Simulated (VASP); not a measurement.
# HfO2 (Fmmm) in VASP: further runs

The runs below take HfO2 through single point, with r2SCAN.

All numbers are computed with VASP 6.6.1; they aren't measurements. Logs are shortened: lines on timing, memory, paths and dates and some standing lists are left out, and cuts for length are marked.

## (1) The cell of the first run

It takes space group Fmmm (No. 69, orthorhombic). The conventional cell has a = 4.604 Å, b = 5.115 Å, c = 5.627 Å, α = 90.00°, β = 90.00°, γ = 90.00°. Hf (site symmetry mmm) has 8 O at 2.22 Å within 2.9 Å. O (site symmetry 222) has 4 Hf at 2.22 Å and 6 O at 2.30 to 2.81 Å within 2.9 Å.

## (2) Single point, r2SCAN (strain -0.1000 x Voigt [1, -1, 0, 0, 0, 0])

The input, POSCAR:

```
HfO2
1.0
    0.0000000000      2.8132500000      2.5575000000
    2.3017500000      0.0000000000      2.5575000000
    2.3017500000      2.8132500000      0.0000000000
Hf O
1 2
Direct
    0.0000000000      0.0000000000      0.0000000000
    0.2500000000      0.2500000000      0.2500000000
    0.7500000000      0.7500000000      0.7500000000
```

The input, INCAR.step1:

```
SYSTEM = HfO2
PREC = Accurate ; ENCUT = 520
ISMEAR = 0 ; SIGMA = 0.05
LREAL = .FALSE. ; LASPH = .TRUE.
NELM = 80 ; NBANDS = 18
GGA = PE ; ALGO = Normal
EDIFF = 1E-4 ; LWAVE = .TRUE.
LCHARG = .FALSE.
```

The input, INCAR.step2:

```
SYSTEM = HfO2
PREC = Accurate ; ENCUT = 520
EDIFF = 1E-6 ; ISMEAR = 0
SIGMA = 0.05 ; LREAL = .FALSE.
LASPH = .TRUE. ; NELM = 80
ALGO = Normal ; ISIF = 2
LWAVE = .FALSE. ; LCHARG = .TRUE.
METAGGA = R2SCAN ; LMIXTAU = .TRUE.
LELF = .TRUE. ; LVHAR = .TRUE.
NBANDS = 18 ; ISTART = 1
```

The input, KPOINTS:

```
regular mesh
0
G
  8 8 8
  0 0 0
```

Potentials or basis: VASP PAW PBE potentials, release 64 (Hf_pv, O).

On the command line:

```console
cat potpaw_PBE.64/Hf_pv/POTCAR potpaw_PBE.64/O/POTCAR > POTCAR
cp INCAR.step1 INCAR
mpirun -np 1 vasp_std > vasp.out
cp INCAR.step2 INCAR
mpirun -np 1 vasp_std > vasp.out
```

OUTCAR:

```text
SYSTEM = HfO2
   PREC = Accurate
   ENCUT = 520
   EDIFF = 1E-6
   ISMEAR = 0
   LREAL = .FALSE.
   LASPH = .TRUE.
   NELM = 80
   ISIF = 2
   METAGGA = R2SCAN
   ISTART = 1

 ion  position               nearest neighbor table
   1  0.000  0.000  0.000-   3 2.22   3 2.22   3 2.22   2 2.22   3 2.22   2 2.22   2 2.22   2 2.22

   2  0.250  0.250  0.250-   1 2.22   1 2.22   1 2.22   1 2.22
   3  0.750  0.750  0.750-   1 2.22   1 2.22   1 2.22   1 2.22

  LATTYP: Found a face centered orthorhombic cell.
 ALAT       =     4.6035000000
 B/A-ratio  =     1.1111111111
 C/A-ratio  =     1.2222222222

  Lattice vectors:

 A1 = (   0.0000000000,   2.8132500000,  -2.5575000000)
 A2 = (   2.3017500000,   2.8132500000,   0.0000000000)
 A3 = (   2.3017500000,   0.0000000000,  -2.5575000000)

Analysis of symmetry for initial positions (statically):
=====================================================================
 Subroutine PRICEL returns:
 Original cell was already a primitive cell.

 Routine SETGRP: Setting up the symmetry group for a
 face centered orthorhombic supercell.

 Subroutine GETGRP returns: Found  8 space group operations
 (whereof  8 operations were pure point group operations)
 out of a pool of  8 trial point group operations.

The static configuration has the point symmetry D_2h.

Analysis of symmetry for dynamics (positions and initial velocities):
=====================================================================
 Subroutine PRICEL returns:
 Original cell was already a primitive cell.

 Routine SETGRP: Setting up the symmetry group for a
 face centered orthorhombic supercell.

 Subroutine GETGRP returns: Found  8 space group operations
 (whereof  8 operations were pure point group operations)
 out of a pool of  8 trial point group operations.

The dynamic configuration has the point symmetry D_2h.

 Subroutine INISYM returns: Found  8 space group operations
 (whereof  8 operations are pure point group operations),
 and found     1 'primitive' translations

----------------------------------------------------------------------------------------

                                     Primitive cell

  volume of cell :      33.1217

  direct lattice vectors                    reciprocal lattice vectors
     0.000000000  2.813250000  2.557500000    -0.217226024  0.177730383  0.195503421
     2.301750000  0.000000000  2.557500000     0.217226024 -0.177730383  0.195503421
     2.301750000  2.813250000  0.000000000     0.217226024  0.177730383 -0.195503421

  length of vectors
     3.801997082  3.440764350  3.634890456     0.342047982  0.342047982  0.342047982

  position of ions in fractional coordinates (direct lattice)
     0.000000000  0.000000000  0.000000000
     0.250000000  0.250000000  0.250000000
     0.750000000  0.750000000  0.750000000

  ion indices of the primitive-cell ions
   primitive index   ion index
                 1           1
                 2           2
                 3           3

----------------------------------------------------------------------------------------

 KPOINTS: regular mesh

Automatic generation of k-mesh.
 Grid dimensions read from file:
 generate k-points for:    8    8    8

 Generating k-lattice:

  Cartesian coordinates                     Fractional coordinates (reciprocal lattice)
    -0.027153253  0.022216298  0.024437928     0.125000000  0.000000000 -0.000000000
     0.027153253 -0.022216298  0.024437928     0.000000000  0.125000000  0.000000000
     0.027153253  0.022216298 -0.024437928    -0.000000000  0.000000000  0.125000000

  Length of vectors
     0.042755998  0.042755998  0.042755998

  Shift w.r.t. Gamma in fractional coordinates (k-lattice)
     0.000000000  0.000000000  0.000000000

 Subroutine IBZKPT returns following result:
 ===========================================

 Found     95 irreducible k-points:

 Following reciprocal coordinates:
            Coordinates               Weight
  0.000000  0.000000  0.000000      1.000000
  0.125000  0.000000  0.000000      8.000000
  0.250000  0.000000  0.000000      8.000000
  0.375000  0.000000  0.000000      8.000000
  0.500000  0.000000  0.000000      4.000000
  0.125000  0.125000  0.000000      2.000000
[... 16 lines left out ...]
  0.250000  0.000000  0.125000      8.000000
  0.375000  0.000000  0.125000      8.000000
 [... further k-points ...]
   k-points           NKPTS =     95   k-points in BZ     NKDIM =     95   number of bands    NBANDS=     18
   number of dos      NEDOS =    301   number of ions     NIONS =      3
   total plane-waves  NPLWV =  21952
   dimension x,y,z NGX =    28 NGY =   28 NGZ =   28
   dimension x,y,z NGXF=    56 NGYF=   56 NGZF=   56
   ions per type =               1   2
   NGX,Y,Z   is equivalent  to a cutoff of  12.24, 13.53, 12.81 a.u.
   NGXF,Y,Z  is equivalent  to a cutoff of  24.49, 27.06, 25.61 a.u.
 SYSTEM =  HfO2
   PREC   = accura    normal or accurate (medium, high low for compatibility)
[... 100 lines left out ...]
  band No.  band energies     occupation
      1     -27.3855      2.00000
      2     -27.0767      2.00000
      3     -27.0043      2.00000
      4     -14.6123      2.00000
      5     -13.4023      2.00000
      6      -0.7556      2.00000
[... 10 lines left out ...]
     17      13.6873      0.00000
     18      16.2209      0.00000

 k-point     5 :       0.5000    0.0000    0.0000
  band No.  band energies     occupation
      1     -27.4381      2.00000
      2     -27.0803      2.00000
      3     -27.0147      2.00000
      4     -14.4452      2.00000
      5     -13.4806      2.00000
      6      -0.7436      2.00000
[... 10 lines left out ...]
     17      13.6029      0.00000
     18      16.2391      0.00000

 k-point     6 :       0.1250    0.1250    0.0000
  band No.  band energies     occupation
      1     -27.1308      2.00000
      2     -27.0929      2.00000
      3     -26.9314      2.00000
      4     -15.5098      2.00000
      5     -12.7499      2.00000
      6      -1.4199      2.00000
[... 10 lines left out ...]
     17      14.0019      0.00000
     18      16.2657      0.00000

 k-point     7 :       0.2500    0.1250   -0.0000
  band No.  band energies     occupation
      1     -27.2287      2.00000
      2     -27.1159      2.00000
      3     -26.9512      2.00000
      4     -15.1197      2.00000
      5     -13.0405      2.00000
      6      -1.1556      2.00000
[... 10 lines left out ...]
     17      13.6706      0.00000
     18      16.2627      0.00000

 k-point     8 :       0.3750    0.1250   -0.0000
  band No.  band energies     occupation
      1     -27.3547      2.00000
      2     -27.1220      2.00000
      3     -26.9861      2.00000
      4     -14.6320      2.00000
      5     -13.3603      2.00000
      6      -0.6613      2.00000
[... 10 lines left out ...]
     17      14.1590      0.00000
     18      16.2461      0.00000
[... 229 lines left out ...]
     17      16.0295      0.00000
     18      16.2753      0.00000

 k-point    20 :      -0.3750    0.3750    0.0000
  band No.  band energies     occupation
      1     -27.3787      2.00000
      2     -27.3005      2.00000
      3     -27.0096      2.00000
      4     -13.8205      2.00000
      5     -13.7795      2.00000
      6      -1.8936      2.00000
[... 10 lines left out ...]
     17      16.2553      0.00000
     18      16.7732      0.00000

 k-point    21 :       0.5000    0.5000    0.0000
  band No.  band energies     occupation
      1     -27.4651      2.00000
      2     -27.2736      2.00000
      3     -26.9641      2.00000
      4     -13.8028      2.00000
      5     -13.7390      2.00000
      6      -2.5462      2.00000
[... 10 lines left out ...]
     17      16.1797      0.00000
     18      16.2571      0.00000

 k-point    22 :       0.1250    0.0000    0.1250
  band No.  band energies     occupation
      1     -27.1187      2.00000
      2     -27.0303      2.00000
      3     -26.9920      2.00000
      4     -15.5432      2.00000
      5     -12.6733      2.00000
      6      -1.3232      2.00000
[... 10 lines left out ...]
     17      13.6502      0.00000
     18      16.2665      0.00000

 k-point    23 :       0.2500    0.0000    0.1250
  band No.  band energies     occupation
      1     -27.1765      2.00000
      2     -27.0708      2.00000
      3     -27.0254      2.00000
      4     -15.1844      2.00000
      5     -12.9097      2.00000
      6      -1.0370      2.00000
[... 10 lines left out ...]
     17      13.3774      0.00000
     18      16.2660      0.00000

 k-point    24 :       0.3750    0.0000    0.1250
  band No.  band energies     occupation
      1     -27.3039      2.00000
      2     -27.0871      2.00000
      3     -27.0499      2.00000
      4     -14.7191      2.00000
      5     -13.2144      2.00000
      6      -0.9069      2.00000
[... 10 lines left out ...]
     17      14.2287      0.00000
     18      16.2586      0.00000

 [... further k-points ...]

------------------------ aborting loop because EDIFF is reached ----------------------------------------

  FORCE on cell =-STRESS in cart. coord.  units (eV):
  Direction    XX          YY          ZZ          XY          YZ          ZX
  --------------------------------------------------------------------------------------
  -------------------------------------------------------------------------------------
  Total        8.8231539    -12.0243162     -1.7737964      0.0000000      0.0000000      0.0000000
  in kB      426.7979461   -581.6461433    -85.8029534      0.0000000      0.0000000      0.0000000
  external PRESSURE =     -80.2170502 kB  Pullay stress =       0.0000000 kB

 VOLUME and BASIS-vectors are now :
 -----------------------------------------------------------------------------
  energy-cutoff  :      520.00
  volume of cell :       33.12
      direct lattice vectors                 reciprocal lattice vectors
     0.000000000  2.813250000  2.557500000    -0.217226024  0.177730383  0.195503421
     2.301750000  0.000000000  2.557500000     0.217226024 -0.177730383  0.195503421
     2.301750000  2.813250000  0.000000000     0.217226024  0.177730383 -0.195503421

 POSITION                                       TOTAL-FORCE (eV/Angst)
 -----------------------------------------------------------------------------------
      0.00000      0.00000      0.00000        -0.000000      0.000000     -0.000000
      1.15088      1.40663      1.27875        -0.000000      0.000000     -0.000000
      3.45263      4.21988      3.83625         0.000000     -0.000000      0.000000
 -----------------------------------------------------------------------------------
    total drift:                                0.000000      0.000000      0.000000

  FREE ENERGIE OF THE ION-ELECTRON SYSTEM (eV)
  ---------------------------------------------------
  free  energy   TOTEN  =       -67.4874419057 eV

  energy  without entropy=      -67.4874419057  energy(sigma->0) =      -67.48744191
```

It took 2.6 min on 1 thread of AMD EPYC 9R45 (Zen 5), shared host; peak memory 0.17 GiB.

What came out:

| Quantity | Value |
| --- | --- |
| Free energy | -67.4874 eV |
| Pressure | -8.0 GPa |
| Band gap on the k mesh | 1.30 eV (least direct gap 1.73 eV) |

Stress tensor (GPa, compression positive):
```
 42.68   0.00   0.00
  0.00 -58.16   0.00
  0.00   0.00  -8.58
```

Caveat: the cell differs from its parent crystal (strain -0.1000 x Voigt [1, -1, 0, 0, 0, 0]); the stress differs along the axes, from -58 to 43 GPa; the PAW data sets were made with another functional, which shifts forces and pressure a little; spin-orbit coupling is left out, which moves the levels of the heavy elements.

## (3) Single point, r2SCAN (strain +0.0875 x Voigt [1, -1, 0, 0, 0, 0])

The input, POSCAR:

```
HfO2
1.0
    0.0000000000      2.3337187500      2.5575000000
    2.7812812500      0.0000000000      2.5575000000
    2.7812812500      2.3337187500      0.0000000000
Hf O
1 2
Direct
    0.0000000000      0.0000000000      0.0000000000
    0.2500000000      0.2500000000      0.2500000000
    0.7500000000      0.7500000000      0.7500000000
```

The input, INCAR.step1:

```
  ALGO = Normal
  EDIFF = 1E-4
  ENCUT = 520
  GGA = PE
  ISMEAR = 0
  LASPH = True
  LCHARG = False
  LREAL = False
  LWAVE = True
  NBANDS = 18
  NELM = 60
  PREC = Accurate
  SIGMA = 0.05
```

The input, INCAR.step2:

```
  ALGO = Normal
  EDIFF = 1E-7
  ENCUT = 520
  ISIF = 2
  ISMEAR = 0
  ISTART = 1
  LASPH = True
  LCHARG = False
  LMIXTAU = True
  LREAL = False
  LWAVE = False
  METAGGA = R2SCAN
  NBANDS = 18
  NELM = 60
  PREC = Accurate
  SIGMA = 0.05
```

The input, KPOINTS:

```
k-points
0
Gamma
  8 8 8
```

Potentials or basis: VASP PAW PBE potentials, release 64 (Hf_pv, O).

On the command line:

```console
cat potpaw_PBE.64/Hf_pv/POTCAR potpaw_PBE.64/O/POTCAR > POTCAR
cp INCAR.step1 INCAR
mpirun -np 1 vasp_std > vasp.out
cp INCAR.step2 INCAR
mpirun -np 1 vasp_std > vasp.out
```

It took 2.7 min on 1 thread of AMD EPYC 9R45 (Zen 5), shared host; peak memory 0.17 GiB.

The run converged. Its results:

```
Free energy            : -67.7288 eV
Pressure               : -9.0 GPa
Band gap on the k mesh : 1.77 eV (least direct gap 2.22 eV)
```

Stress tensor (GPa, compression positive):
```
-52.45   0.00   0.00
  0.00  34.76   0.00
  0.00   0.00  -9.40
```

Levels at points of the mesh, in eV from the valence-band top:
| k point | band 9 | band 10 | band 11 | band 12 | band 13 | band 14 |
| --- | --- | --- | --- | --- | --- | --- |
| (0.00, 0.00, 0.00) | -2.87 | -1.85 | -0.44 | 1.77 | 3.30 | 5.89 |
| (0.50, 0.00, 0.00) | -4.00 | -3.10 | -2.82 | 3.44 | 3.98 | 5.58 |
| (0.50, 0.50, 0.00) | -4.15 | -1.07 | -0.99 | 2.15 | 5.26 | 5.60 |
| (0.50, 0.00, 0.50) | -3.65 | -2.26 | 0.00 | 2.47 | 4.90 | 6.70 |
| (0.00, 0.50, 0.50) | -3.02 | -1.90 | -1.27 | 2.64 | 4.24 | 4.71 |

Caveat: the cell differs from its parent crystal (strain +0.0875 x Voigt [1, -1, 0, 0, 0, 0]); the stress differs along the axes, from -52 to 35 GPa; the PAW data sets were made with another functional, which shifts forces and pressure a little; spin-orbit coupling is left out, which moves the levels of the heavy elements. A k mesh can miss the band edges.

## (4) Single point, r2SCAN (strain +0.0750 x Voigt [1, -1, 0, 0, 0, 0])

The input, POSCAR:

```
HfO2
1.0
    0.0000000000      2.3656875000      2.5575000000
    2.7493125000      0.0000000000      2.5575000000
    2.7493125000      2.3656875000      0.0000000000
Hf O
1 2
Direct
    0.0000000000      0.0000000000      0.0000000000
    0.2500000000      0.2500000000      0.2500000000
    0.7500000000      0.7500000000      0.7500000000
```

The input, INCAR.step1:

```
SYSTEM = HfO2
  PREC = Accurate
  ENCUT = 520
  ISMEAR = 0
  SIGMA = 0.05
  LREAL = .False.
  LASPH = .True.
  NELM = 100
  NBANDS = 18
  GGA = PE
  ALGO = Normal
  EDIFF = 1E-4
  LWAVE = .True.
  LCHARG = .False.
```

The input, INCAR.step2:

```
SYSTEM = HfO2
  PREC = Accurate
  ENCUT = 520
  EDIFF = 1E-6
  ISMEAR = 0
  SIGMA = 0.05
  LREAL = .False.
  LASPH = .True.
  NELM = 100
  ALGO = Normal
  ISIF = 2
  LWAVE = .False.
  LCHARG = .False.
  METAGGA = R2SCAN
  LMIXTAU = .True.
  NBANDS = 18
  ISTART = 1
```

The input, KPOINTS:

```
regular mesh
0
Gamma
  8 8 8
  0 0 0
```

On the command line:

```console
cat potpaw_PBE.64/Hf_pv/POTCAR potpaw_PBE.64/O/POTCAR > POTCAR
cp INCAR.step1 INCAR
mpirun -np 1 vasp_std > vasp.out
cp INCAR.step2 INCAR
mpirun -np 1 vasp_std > vasp.out
```

It took 2.6 min on 1 thread of AMD EPYC 9R45 (Zen 5), shared host; peak memory 0.17 GiB.

Results (log left out):

| Quantity | Value |
| --- | --- |
| Free energy | -67.9352 eV |
| Pressure | -9.9 GPa |
| Band gap on the k mesh | 2.22 eV (least direct gap 2.68 eV) |

Stress tensor (GPa, compression positive):
```
-46.75   0.00   0.00
  0.00  27.24   0.00
  0.00   0.00 -10.11
```

Levels at points of the mesh, in eV from the valence-band top:
| k point | band 9 | band 10 | band 11 | band 12 | band 13 | band 14 |
| --- | --- | --- | --- | --- | --- | --- |
| (0.00, 0.00, 0.00) | -2.53 | -1.64 | -0.46 | 2.22 | 3.53 | 5.93 |
| (0.50, 0.00, 0.00) | -3.78 | -2.89 | -2.67 | 3.69 | 4.19 | 5.89 |
| (0.50, 0.50, 0.00) | -3.75 | -1.06 | -0.90 | 2.54 | 5.35 | 5.84 |
| (0.50, 0.00, 0.50) | -3.34 | -2.13 | 0.00 | 2.81 | 5.05 | 6.81 |
| (0.00, 0.50, 0.50) | -2.77 | -1.62 | -1.30 | 2.93 | 4.67 | 4.92 |

Caveat: the cell differs from its parent crystal (strain +0.0750 x Voigt [1, -1, 0, 0, 0, 0]); the stress differs along the axes, from -47 to 27 GPa; the PAW data sets were made with another functional, which shifts forces and pressure a little; spin-orbit coupling is left out, which moves the levels of the heavy elements. A k mesh can miss the band edges.

## (5) The runs side by side

| cell | gap on the mesh (eV) | pressure (GPa) |
| --- | --- | --- |
| a = 3.802, b = 3.441, c = 3.635 Å, angles 64.9, 55.1, 60.0°, 3 atoms | 1.30 | -8.0 |
| a = 3.462, b = 3.778, c = 3.631 Å, angles 55.7, 64.3, 60.0°, 3 atoms | 1.77 | -9.0 |
| a = 3.484, b = 3.755, c = 3.627 Å, angles 56.3, 63.7, 60.0°, 3 atoms | 2.22 | -9.9 |

Alike in all rows: task single point; level r2SCAN; potentials or basis VASP PAW PBE potentials, release 64 (Hf_pv, O); no spin polarisation; k mesh 8 × 8 × 8; cutoff (eV) 520; smearing gaussian 0.05 eV.

Caveats: the PAW data sets were made with another functional, which shifts forces and pressure a little; spin-orbit coupling is left out, which moves the levels of the heavy elements; the stress differs along the axes, from -58 to 43 GPa (at least some runs); the stress differs along the axes, from -52 to 35 GPa (at least some runs); the stress differs along the axes, from -47 to 27 GPa (at least some runs).

Absolute energies hang on the potentials; compare differences alone.
